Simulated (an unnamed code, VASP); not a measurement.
W in VASP and in the unnamed code

INCAR

```
SYSTEM = W
ALGO     = Normal         ! electronic algorithm
EDIFF    = 1E-7           ! SCF threshold, eV
ENCUT    = 520            ! plane-wave cutoff, eV
GGA      = PE             ! functional
ISIF     = 2              ! what is computed and relaxed
ISMEAR   = 0              ! smearing method
LASPH    = .True.         ! aspherical terms in the spheres
LCHARG   = .False.        ! write CHGCAR
LREAL    = .False.        ! projectors in reciprocal space
LWAVE    = .False.        ! write WAVECAR
NBANDS   = 13             ! bands
NELM     = 100            ! most SCF steps
PREC     = Accurate       ! precision mode
SIGMA    = 0.1            ! smearing width, eV
```

The input KPOINTS:

```
k-points
0
Gamma
  18 18 18
  0 0 0
```

The input POSCAR:

```
W
1.0
   -1.6692583650      1.6692583650      1.6692583650
    1.6692583650     -1.6692583650      1.6692583650
    1.6692583650      1.6692583650     -1.6692583650
W
1
Direct
    0.0000000000      0.0000000000      0.0000000000
```

Input for the unnamed code:

```yaml
crystal:
  lattice:
    - [-1.669258365, 1.669258365, 1.669258365]
    - [1.669258365, -1.669258365, 1.669258365]
    - [1.669258365, 1.669258365, -1.669258365]
  atoms:
    - { symbol: W, position: [0.0, 0.0, 0.0] }
basis:
  ecutwfc: 420
kpoints:
  mp_grid: { grid: [18, 18, 18] }
hamiltonian:
  xc: pbe
scf:
  occupations: { method: gaussian, width: 0.1 }
output:
  forces: true
  stress: true
  eigenvalues: true
```

Alike in both runs: task single point; functional PBE; k mesh 18 × 18 × 18; occupations gaussian, width 0.1 eV; no spin polarisation.

|  | VASP | unnamed code |
| --- | --- | --- |
| version | VASP 6.6.1 | unnamed code |
| potentials or method | VASP PAW PBE potentials, release 64 (W_sv) | scalar-relativistic, plane waves, PAW |
| plane-wave cutoff (eV) | 520 | 420 |
| valence electrons in the cell | 14 | 14 |

|  | VASP | unnamed code | unnamed code less VASP |
| --- | --- | --- | --- |
| gap on the k mesh at the Fermi level (eV) | none | none | - |
| pressure (GPa) | -31.6 | -31.8 | -0.14 |

A gap of «none» marks a metal or a gap that the smearing closes. Both programs put the cell under strong tension, so it lies far from rest at this level. The functional is the same, so the differences come from potentials, cutoffs and numerics.

Spin-orbit coupling is off throughout. Noted on VASP's run: the cell as given lies far from equilibrium.

Run times:

|  | VASP | unnamed code |
| --- | --- | --- |
| wall time | not given | 4.6 s |
| run on | 1 core | 1 thread |
| processor | AMD EPYC 7571 | not recorded |
| launch command | `mpirun -np 1 vasp_std > vasp.out` | `dft run input.yaml --threads 1 --pin off --max-ram 1331MiB --backend cpu --events-out ev --progress --plain --runs-dir out` |

Each time is that of a single run on a shared host, so it is rough. A time includes anything else that the run computed. The unnamed code was a development build.
